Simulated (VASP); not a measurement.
# CdSiN2 (R3m) in VASP: settings compared, part 2 of 2

VASP 6.6.1. The steps go on from the part before.

## (3) Single point, PBE (strain +0.5%)

Input file INCAR:

```
ALGO = Normal
EDIFF = 1E-6
ENCUT = 520
GGA = PE
ISIF = 2
ISMEAR = -1
LASPH = T
LCHARG = T
LELF = T
LREAL = F
LVHAR = T
LWAVE = F
NBANDS = 21
NELM = 100
PREC = Accurate
SIGMA = 0.02
```

Input file KPOINTS:

```
k-points
0
Gamma
  10 10 10
```

Input file POSCAR:

```
CdSiN2
1.0
    1.5717260937      0.9074364833      5.7536269267
   -1.5717260937      0.9074364833      5.7536269267
    0.0000000000     -1.8148729666      5.7536269267
Cd Si N
1 1 2
Direct
    0.9971033144     -0.0028966856     -0.0028966856
    0.4921061189      0.4921061189      0.4921061189
    0.3980040026      0.3980040026      0.3980040026
    0.8627865640      0.8627865640      0.8627865640
```

Potentials or basis: VASP PAW PBE potentials, release 64 (Cd, Si, N).

On the command line:

```sh
$ cat potpaw_PBE.64/Cd/POTCAR potpaw_PBE.64/Si/POTCAR potpaw_PBE.64/N/POTCAR > POTCAR
$ mpirun -np 1 vasp_std > vasp.out
```

It took 6.6 min on 1 thread of AMD EPYC 9R45 (Zen 5), shared host; peak memory 0.35 GiB.

The run converged. Its results:

| Property | Result |
| --- | --- |
| Free energy | -23.0838 eV |
| Pressure | 3.3 GPa |
| Largest force | 0.354 eV/Å |
| Band gap on the k mesh | zero (band 13 reaches 5.66 eV, above the bottom of band 14 at 5.65 eV) |

Forces in eV/Å, atoms in the order of the input:
```
Cd   0.000  0.000 -0.259
Si   0.000  0.000  0.354
N    0.000  0.000 -0.137
N    0.000  0.000  0.042
```

Stress tensor (GPa, compression positive):
```
3.13 0.00 0.00
0.00 3.13 0.00
0.00 0.00 3.69
```

Levels at points of the mesh, in eV from the Fermi level:
| k point | band 9 | band 10 | band 11 | band 12 | band 13 | band 14 | band 15 | band 16 | band 17 | band 18 |
| --- | --- | --- | --- | --- | --- | --- | --- | --- | --- | --- |
| (0.00, 0.00, 0.00) | -4.05 | -4.05 | -2.65 | -0.42 | -0.02 | -0.02 | 2.64 | 6.30 | 6.30 | 6.48 |
| (0.50, 0.00, 0.00) | -5.14 | -5.09 | -4.39 | -3.47 | -0.91 | 1.80 | 4.23 | 5.25 | 6.12 | 8.71 |
| (0.50, 0.50, 0.00) | -5.31 | -5.09 | -3.67 | -2.58 | -0.65 | 1.13 | 3.00 | 4.55 | 6.92 | 8.39 |
| (0.50, 0.50, 0.50) | -5.10 | -4.02 | -4.02 | -0.09 | -0.09 | 1.04 | 2.28 | 5.98 | 6.30 | 6.30 |

Caveat: the cell differs from its parent crystal (strain +0.5%).

## (4) Single point, r2SCAN (epitaxial xy strain +2.0%)

Input file POSCAR:

```
CdSiN2
1.0
    1.5951846921      0.9209803114      5.6720464546
   -1.5951846921      0.9209803114      5.6720464546
    0.0000000000     -1.8419606228      5.6720464546
Cd Si N
1 1 2
Direct
    0.9977964357     -0.0022035643     -0.0022035643
    0.4924985998      0.4924985998      0.4924985998
    0.3970270505      0.3970270505      0.3970270505
    0.8626779140      0.8626779140      0.8626779140
```

Input file INCAR.step1:

```
PREC     = Accurate       # precision mode
ENCUT    = 520            # plane-wave cutoff, eV
ISMEAR   = -1             # smearing method
SIGMA    = 0.02           # smearing width, eV
LREAL    = F              # projectors in reciprocal space
LASPH    = T              # aspherical terms in the spheres
NELM     = 100            # most SCF steps
NBANDS   = 21             # bands
GGA      = PE             # functional
ALGO     = Normal         # electronic algorithm
EDIFF    = 1E-4           # SCF threshold, eV
LWAVE    = T              # write WAVECAR
LCHARG   = F              # write CHGCAR
```

Input file INCAR.step2:

```
PREC     = Accurate       # precision mode
ENCUT    = 520            # plane-wave cutoff, eV
EDIFF    = 1E-6           # SCF threshold, eV
ISMEAR   = -1             # smearing method
SIGMA    = 0.02           # smearing width, eV
LREAL    = F              # projectors in reciprocal space
LASPH    = T              # aspherical terms in the spheres
NELM     = 100            # most SCF steps
ALGO     = Normal         # electronic algorithm
ISIF     = 2              # what is computed and relaxed
LWAVE    = F              # write WAVECAR
LCHARG   = F              # write CHGCAR
METAGGA  = R2SCAN         # meta-GGA
LMIXTAU  = T            
NBANDS   = 21             # bands
ISTART   = 1
```

Input file KPOINTS:

```
regular mesh
0
Gamma
  10 10 10
```

Potentials or basis: VASP PAW PBE potentials, release 64 (Cd, Si, N).

On the command line:

```sh
$ cat potpaw_PBE.64/Cd/POTCAR potpaw_PBE.64/Si/POTCAR potpaw_PBE.64/N/POTCAR > POTCAR
$ cp INCAR.step1 INCAR
$ mpirun -np 1 vasp_std > vasp.out
$ cp INCAR.step2 INCAR
$ mpirun -np 1 vasp_std > vasp.out
```

OUTCAR:

```text
PREC = Accurate
   ENCUT = 520
   EDIFF = 1E-6
   ISMEAR = -1
   LREAL = F
   LASPH = T
   NELM = 100
   ISIF = 2
   METAGGA = R2SCAN
   ISTART = 1

 ion  position               nearest neighbor table
   1  0.998  0.998  0.998-   3 2.16   3 2.16   3 2.16   4 2.30   2 3.31   2 3.31   2 3.31   2 3.46
                             2 3.46   2 3.46
   2  0.492  0.492  0.492-   3 1.62   4 1.95   4 1.95   4 1.95   1 3.31   1 3.31   1 3.31   1 3.46
                             1 3.46   1 3.46
   3  0.397  0.397  0.397-   2 1.62   1 2.16   1 2.16   1 2.16
   4  0.863  0.863  0.863-   2 1.95   2 1.95   2 1.95   1 2.30
[... 778 lines left out ...]
  --------------------------------------------------------------------------------------
  -------------------------------------------------------------------------------------
  Total       -1.3065069     -1.3065069      0.3267074      0.0000000     -0.0000000      0.0000000
  in kB      -41.8668158    -41.8668158     10.4692882      0.0000000     -0.0000000      0.0000000
  external PRESSURE =     -24.4214478 kB  Pullay stress =       0.0000000 kB

 VOLUME and BASIS-vectors are now :
 -----------------------------------------------------------------------------
  energy-cutoff  :      520.00
  volume of cell :       50.00
      direct lattice vectors                 reciprocal lattice vectors
     1.595184692  0.920980311  5.672046455     0.313443329  0.180966590  0.058767737
    -1.595184692  0.920980311  5.672046455    -0.313443329  0.180966590  0.058767737
     0.000000000 -1.841960623  5.672046455     0.000000000 -0.361933181  0.058767737

 POSITION                                       TOTAL-FORCE (eV/Angst)
 -----------------------------------------------------------------------------------
      0.00000      0.00000     16.97864         0.000000     -0.000000     -0.117190
      0.00000      0.00000      8.38042         0.000000     -0.000000     -0.015069
      0.00000      0.00000      6.75587         0.000000      0.000000      0.144850
      0.00000      0.00000     14.67945         0.000000     -0.000000     -0.012591
 -----------------------------------------------------------------------------------
    total drift:                               -0.000000     -0.000000      0.000877

  FREE ENERGIE OF THE ION-ELECTRON SYSTEM (eV)
  ---------------------------------------------------
  free  energy   TOTEN  =       -48.0222663347 eV

  energy  without entropy=      -48.0219933322  energy(sigma->0) =      -48.02212983
```

Run time: 32 min. Hardware: 1 thread of AMD EPYC 9R45 (Zen 5), shared host; peak memory 0.41 GiB.

Results:

```
Free energy            : -48.0223 eV
Pressure               : -2.4 GPa
Largest force          : 0.145 eV/Å
Band gap on the k mesh : zero (filled and empty bands touch)
```

Forces in eV/Å, atoms in the order of the input:
```
Cd   0.000  0.000 -0.117
Si   0.000  0.000 -0.015
N    0.000  0.000  0.145
N    0.000  0.000 -0.013
```

Caveat: the cell differs from its parent crystal (epitaxial xy strain +2.0%); the PAW data sets were made with another functional, which shifts forces and pressure a little.

## (5) The runs side by side

| level | cell | gap on the mesh (eV) | pressure (GPa) | largest force (eV/Å) |
| --- | --- | --- | --- | --- |
| PBE | a = 6.003 Å, angles 30.2°, 4 atoms | none | 5.7 | 0.36 |
| PBE | a = 6.033 Å, angles 30.2°, 4 atoms | none | 3.3 | 0.35 |
| r2SCAN | a = 5.964 Å, angles 31.0°, 4 atoms | none | -2.4 | 0.14 |

Alike in all rows: task single point; potentials or basis VASP PAW PBE potentials, release 64 (Cd, Si, N); no spin polarisation; k mesh 10 × 10 × 10; cutoff (eV) 520; smearing fermi-dirac 0.02 eV.

Caveats: the PAW data sets were made with another functional, which shifts forces and pressure a little (some runs).

Absolute energies hang on the potentials; compare differences alone.
